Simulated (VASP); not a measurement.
# HfN (Fm-3m) in VASP: notebook, part 2 of 2

VASP 6.6.1.

**3. Vibrations by perturbation theory, LDA**

This run uses another cell than the first one, of 11.15 Å³/atom.

File INCAR:

```
SYSTEM = HfN
PREC     = Accurate       ! precision mode
ENCUT    = 520            ! plane-wave cutoff, eV
EDIFF    = 1E-8           ! SCF threshold, eV
ISMEAR   = -1             ! smearing method
SIGMA    = 0.15           ! smearing width, eV
LREAL    = .FALSE.        ! projectors in reciprocal space
LASPH    = .TRUE.         ! aspherical terms in the spheres
NELM     = 80             ! most SCF steps
ALGO     = Normal         ! electronic algorithm
ISIF     = 2              ! what is computed and relaxed
LWAVE    = .FALSE.        ! write WAVECAR
LCHARG   = .FALSE.        ! write CHGCAR
GGA      = CA             ! functional
NBANDS   = 14             ! bands
IBRION   = 8              ! ionic algorithm
NSW      = 1              ! ionic steps
```

File KPOINTS:

```
Automatic mesh
0
G
  16 16 16
  0 0 0
```

File POSCAR:

```
HfN
1.0
    0.0000000000      2.2343731873      2.2343731873
    2.2343731873      0.0000000000      2.2343731873
    2.2343731873      2.2343731873      0.0000000000
Hf N
1 1
Direct
    0.0000000000      0.0000000000      0.0000000000
    0.5000000000      0.5000000000      0.5000000000
```

Potentials or basis: VASP PAW LDA potentials, release 64 (Hf_pv, N).

Run with:

```
> cat potpaw_LDA.64/Hf_pv/POTCAR potpaw_LDA.64/N/POTCAR > POTCAR
> mpirun -np 1 vasp_std > vasp.out
```

OUTCAR:

```text
SYSTEM = HfN
   PREC = Accurate
   ENCUT = 520
   EDIFF = 1E-8
   ISMEAR = -1
   LREAL = .FALSE.
   LASPH = .TRUE.
   NELM = 80
   ISIF = 2
   GGA = CA
   IBRION = 8
   NSW = 1

 ion  position               nearest neighbor table
   1  0.000  0.000  0.000-   2 2.23   2 2.23   2 2.23   2 2.23   2 2.23   2 2.23
   2  0.500  0.500  0.500-   1 2.23   1 2.23   1 2.23   1 2.23   1 2.23   1 2.23

  LATTYP: Found a face centered cubic cell.
 ALAT       =     4.4687463746

  Lattice vectors:

 A1 = (   0.0000000000,   2.2343731873,   2.2343731873)
 A2 = (   2.2343731873,   0.0000000000,   2.2343731873)
 A3 = (   2.2343731873,   2.2343731873,   0.0000000000)

Analysis of symmetry for initial positions (statically):
=====================================================================
 Subroutine PRICEL returns:
 Original cell was already a primitive cell.

 Routine SETGRP: Setting up the symmetry group for a
 face centered cubic supercell.

 Subroutine GETGRP returns: Found 48 space group operations
 (whereof 48 operations were pure point group operations)
 out of a pool of 48 trial point group operations.

The static configuration has the point symmetry O_h .

Analysis of symmetry for dynamics (positions and initial velocities):
=====================================================================
 Subroutine PRICEL returns:
 Original cell was already a primitive cell.

 Routine SETGRP: Setting up the symmetry group for a
 face centered cubic supercell.

 Subroutine GETGRP returns: Found 48 space group operations
 (whereof 48 operations were pure point group operations)
 out of a pool of 48 trial point group operations.

The dynamic configuration has the point symmetry O_h .
[... 589 lines left out ...]
    total drift:                                0.000000     -0.000000     -0.000000

  FREE ENERGIE OF THE ION-ELECTRON SYSTEM (eV)
  ---------------------------------------------------
  free  energy   TOTEN  =       -23.8915760495 eV

  energy  without entropy=      -23.8497743773  energy(sigma->0) =      -23.87067521

[... ionic steps 2 to 3 ...]

--------------------------------------- Ionic step        4  -------------------------------------------

------------------------ aborting loop because EDIFF is reached ----------------------------------------

[... ionic steps 5 to 6 ...]

--------------------------------------- Ionic step        7  -------------------------------------------

 Free energy of the ion-electron system (eV)
  ---------------------------------------------------
  ---------------------------------------------------
  free energy    TOTEN  =        -0.22997173 eV

  energy without entropy =       -0.22997173

------------------------ aborting loop because EDIFF is reached ----------------------------------------

 INTERNAL STRAIN TENSOR  FOR ION    2  DIRECTION 1   (eV/Angst):
 -----------------------------------------------------------------------------
     0.02581 -0.00000  0.00000
     0.00000 -0.01540 -0.00000
     0.00000 -0.00000 -0.01540

 INTERNAL STRAIN TENSOR FOR ION    2 for displacements in x,y,z  (eV/Angst):
          X           Y           Z          XY          YZ          ZX
  --------------------------------------------------------------------------------
  x     0.00000     0.00000     0.00000     0.00000     0.00000     0.00000
  y     0.00000     0.00000     0.00000     0.00000     0.00000     0.00000
  z     0.00000     0.00000     0.00000     0.00000     0.00000     0.00000

 SECOND DERIVATIVES (NOT SYMMETRIZED)
 ------------------------------------
               1X          1Y          1Z          2X          2Y          2Z
  1X   -12.799384    0.000000    0.000000   12.799384    0.000000    0.000000
  1Y     0.000000  -12.799384    0.000000    0.000000   12.799384    0.000000
  1Z     0.000000    0.000000  -12.799384    0.000000    0.000000   12.799384
  2X    12.805916    0.000000    0.000000  -12.805916    0.000000    0.000000
  2Y     0.000000   12.805916    0.000000    0.000000  -12.805916    0.000000
  2Z     0.000000    0.000000   12.805916    0.000000    0.000000  -12.805916

 Eigenvectors and eigenvalues of the dynamical matrix
 ----------------------------------------------------

   1 f  =   15.526256 THz    97.554341 2PiTHz  517.900137 cm-1    64.211404 meV
             X         Y         Z           dx          dy          dz
      0.000000  0.000000  0.000000     0.000000    0.269632    0.000000
      2.234373  2.234373  2.234373     0.000000   -0.962963    0.000000
[... 21 lines left out ...]
   6 f/i=    0.001028 THz     0.006461 2PiTHz    0.034302 cm-1     0.004253 meV
             X         Y         Z           dx          dy          dz
      0.000000  0.000000  0.000000    -0.476457    0.577142    0.605965
      2.234373  2.234373  2.234373    -0.133409    0.161601    0.169672

--------------------------------------------------------------------------------------------------------

 ELASTIC MODULI CONTR FROM IONIC RELAXATION (kBar)
 Direction    XX          YY          ZZ          XY          YZ          ZX
 --------------------------------------------------------------------------------
 XX           0.0000      0.0000      0.0000      0.0000      0.0000      0.0000
 YY           0.0000      0.0000      0.0000      0.0000      0.0000      0.0000
 ZZ           0.0000      0.0000      0.0000      0.0000      0.0000      0.0000
 XY           0.0000      0.0000      0.0000      0.0000      0.0000      0.0000
 YZ           0.0000      0.0000      0.0000      0.0000      0.0000      0.0000
 ZX           0.0000      0.0000      0.0000      0.0000      0.0000      0.0000
 --------------------------------------------------------------------------------
```

Run time: 100 s. Hardware: 1 thread of Intel Xeon 6975P-C (Granite Rapids), shared host; peak memory 0.38 GiB.

What came out:

```yaml
Highest_phonon_frequency_at_Γ: 518 cm⁻¹
```

Phonon frequencies in cm⁻¹ (negative: imaginary):
| q point | frequencies |
| --- | --- |
| (0.000, 0.000, 0.000) | 0 0 0 518 518 518 |

Caveat: the cell stands under pressure or tension, which shifts response properties; spin-orbit coupling is left out, which moves the levels of the heavy elements.

**4. Vibrations by perturbation theory, LDA (11.38 Å³/atom)**

This run uses another cell than the first one, of 11.38 Å³/atom.

File INCAR:

```
ALGO = Normal ; EDIFF = 1E-8
ENCUT = 520 ; GGA = CA
IBRION = 8 ; ISIF = 2
ISMEAR = -1 ; LASPH = T
LCHARG = T ; LREAL = F
LWAVE = F ; NELM = 100
NSW = 1 ; PREC = Accurate
SIGMA = 0.15
```

File KPOINTS:

```
k-points
0
Gamma
  16 16 16
```

File POSCAR:

```
HfN
1.0
    0.0000000000      2.2491707920      2.2491707920
    2.2491707920      0.0000000000      2.2491707920
    2.2491707920      2.2491707920      0.0000000000
Hf N
1 1
Direct
    0.0000000000      0.0000000000      0.0000000000
    0.5000000000      0.5000000000      0.5000000000
```

Potentials or basis: VASP PAW LDA potentials, release 64 (Hf_pv, N).

Run with:

```
> cat potpaw_LDA.64/Hf_pv/POTCAR potpaw_LDA.64/N/POTCAR > POTCAR
> mpirun -np 1 vasp_std > vasp.out
```

OUTCAR:

```text
EDIFF = 1E-8
   ENCUT = 520
   GGA = CA
   IBRION = 8
   ISIF = 2
   ISMEAR = -1
   LASPH = T
   LREAL = F
   NELM = 100
   NSW = 1
   PREC = Accurate

 ion  position               nearest neighbor table
   1  0.000  0.000  0.000-   2 2.25   2 2.25   2 2.25   2 2.25   2 2.25   2 2.25
   2  0.500  0.500  0.500-   1 2.25   1 2.25   1 2.25   1 2.25   1 2.25   1 2.25

  LATTYP: Found a face centered cubic cell.
 ALAT       =     4.4983415840

  Lattice vectors:

 A1 = (   0.0000000000,   2.2491707920,   2.2491707920)
 A2 = (   2.2491707920,   0.0000000000,   2.2491707920)
 A3 = (   2.2491707920,   2.2491707920,   0.0000000000)

Analysis of symmetry for initial positions (statically):
=====================================================================
 Subroutine PRICEL returns:
 Original cell was already a primitive cell.

 Routine SETGRP: Setting up the symmetry group for a
 face centered cubic supercell.

 Subroutine GETGRP returns: Found 48 space group operations
[... 562 lines left out ...]
 INTERNAL STRAIN TENSOR  FOR ION    2  DIRECTION 1   (eV/Angst):
 -----------------------------------------------------------------------------
     0.02498 -0.00000  0.00000
    -0.00000 -0.01459  0.00000
    -0.00000  0.00000 -0.01459

 INTERNAL STRAIN TENSOR FOR ION    2 for displacements in x,y,z  (eV/Angst):
          X           Y           Z          XY          YZ          ZX
  --------------------------------------------------------------------------------
  x     0.00000     0.00000     0.00000     0.00000     0.00000     0.00000
  y     0.00000     0.00000     0.00000     0.00000     0.00000     0.00000
  z     0.00000     0.00000     0.00000     0.00000     0.00000     0.00000

 SECOND DERIVATIVES (NOT SYMMETRIZED)
 ------------------------------------
               1X          1Y          1Z          2X          2Y          2Z
  1X   -11.834141    0.000000    0.000000   11.834141    0.000000    0.000000
  1Y     0.000000  -11.834141    0.000000    0.000000   11.834141    0.000000
  1Z     0.000000    0.000000  -11.834141    0.000000    0.000000   11.834141
  2X    11.830962    0.000000    0.000000  -11.830962    0.000000    0.000000
  2Y     0.000000   11.830962    0.000000    0.000000  -11.830962    0.000000
  2Z     0.000000    0.000000   11.830962    0.000000    0.000000  -11.830962

 Eigenvectors and eigenvalues of the dynamical matrix
 ----------------------------------------------------

   1 f  =   14.923949 THz    93.769935 2PiTHz  497.809346 cm-1    61.720465 meV
             X         Y         Z           dx          dy          dz
      0.000000  0.000000  0.000000     0.000000    0.269729    0.000000
      2.249171  2.249171  2.249171     0.000000   -0.962936    0.000000
[... 21 lines left out ...]
   6 f/i=    0.000521 THz     0.003272 2PiTHz    0.017369 cm-1     0.002154 meV
             X         Y         Z           dx          dy          dz
      0.000000  0.000000  0.000000     0.000000   -0.962936    0.000000
      2.249171  2.249171  2.249171     0.000000   -0.269729    0.000000

--------------------------------------------------------------------------------------------------------

 ELASTIC MODULI CONTR FROM IONIC RELAXATION (kBar)
 Direction    XX          YY          ZZ          XY          YZ          ZX
 --------------------------------------------------------------------------------
 XX           0.0000      0.0000      0.0000      0.0000      0.0000      0.0000
 YY           0.0000      0.0000      0.0000      0.0000      0.0000      0.0000
 ZZ           0.0000      0.0000      0.0000      0.0000      0.0000      0.0000
 XY           0.0000      0.0000      0.0000      0.0000      0.0000      0.0000
 YZ           0.0000      0.0000      0.0000      0.0000      0.0000      0.0000
 ZX           0.0000      0.0000      0.0000      0.0000      0.0000      0.0000
 --------------------------------------------------------------------------------
```

It took 2.7 min on 1 thread of Intel Xeon 6975P-C (Granite Rapids), shared host; peak memory 0.35 GiB.

What came out:

| Property | Result |
| --- | --- |
| Highest phonon frequency at Γ | 498 cm⁻¹ |

Phonon frequencies in cm⁻¹ (negative: imaginary):
| q point | frequencies |
| --- | --- |
| (0.000, 0.000, 0.000) | 0 0 0 498 498 498 |

Caveat: the cell stands under pressure or tension, which shifts response properties; spin-orbit coupling is left out, which moves the levels of the heavy elements.

**5. Elastic constants, LDA**

File INCAR:

```
SYSTEM = HfN
PREC     = Accurate       ! precision mode
ENCUT    = 600            ! plane-wave cutoff, eV
EDIFF    = 1E-8           ! SCF threshold, eV
ISMEAR   = -1             ! smearing method
SIGMA    = 0.15           ! smearing width, eV
LREAL    = .FALSE.        ! projectors in reciprocal space
LASPH    = .TRUE.         ! aspherical terms in the spheres
NELM     = 100            ! most SCF steps
ALGO     = Normal         ! electronic algorithm
ISIF     = 3              ! what is computed and relaxed
LWAVE    = .FALSE.        ! write WAVECAR
LCHARG   = .FALSE.        ! write CHGCAR
GGA      = CA             ! functional
NBANDS   = 14             ! bands
IBRION   = 6              ! ionic algorithm
NFREE    = 2            
POTIM    = 0.015          ! step
NSW      = 1              ! ionic steps
```

File KPOINTS:

```
Automatic mesh
0
G
  16 16 16
  0 0 0
```

File POSCAR:

```
HfN
1.0
    0.0000000000      2.2271174279      2.2271174279
    2.2271174279      0.0000000000      2.2271174279
    2.2271174279      2.2271174279      0.0000000000
Hf N
1 1
Direct
    0.0000000000      0.0000000000      0.0000000000
    0.5000000000      0.5000000000      0.5000000000
```

Run with:

```
> cat potpaw_LDA.64/Hf_pv/POTCAR potpaw_LDA.64/N/POTCAR > POTCAR
> mpirun -np 1 vasp_std > vasp.out
```

It took 22 min on 1 thread of Intel Xeon 6975P-C (Granite Rapids), shared host; peak memory 0.77 GiB.

It converged, with:

```yaml
Elastic_constants_C11_C12_C44: 709, 119, 134 GPa
Voigt_bulk_modulus: 315 GPa
Highest_phonon_frequency_at_Γ: 527 cm⁻¹
```

Phonon frequencies in cm⁻¹ (negative: imaginary):
```tsv
q point	frequencies
(0.000, 0.000, 0.000)	0 0 0 527 527 527
```

Elastic tensor in Voigt notation (GPa, in the Cartesian axes of the cell as first typed):
```
709 119 119   0   0   0
119 709 119   0   0   0
119 119 709   0   0   0
  0   0   0 134   0   0
  0   0   0   0 134   0
  0   0   0   0   0 134
```

Clamped-ion elastic tensor (GPa):
```
709 119 119   0   0   0
119 709 119   0   0   0
119 119 709   0   0   0
  0   0   0 134   0   0
  0   0   0   0 134   0
  0   0   0   0   0 134
```

On the elastic constants: the cell is under a pressure of 1.7 GPa, the mean of the first three numbers on OUTCAR's first "in kB" line. With IBRION = 6, VASP's tables follow a convention in which the nine constants of the upper-left block (C11, C12, …, C33) lack the cell's pressure, while stability, moduli and sound speeds follow from the slopes of stress against strain, which include it. So 1.7 GPa was added to those nine, and the others, such as C44, are unchanged. That makes C11 709 GPa in place of 707, and the Voigt bulk modulus 315 GPa in place of 314.

Caveat: the cell is under stress, which shifts elastic constants; spin-orbit coupling is left out, which moves the levels of the heavy elements.
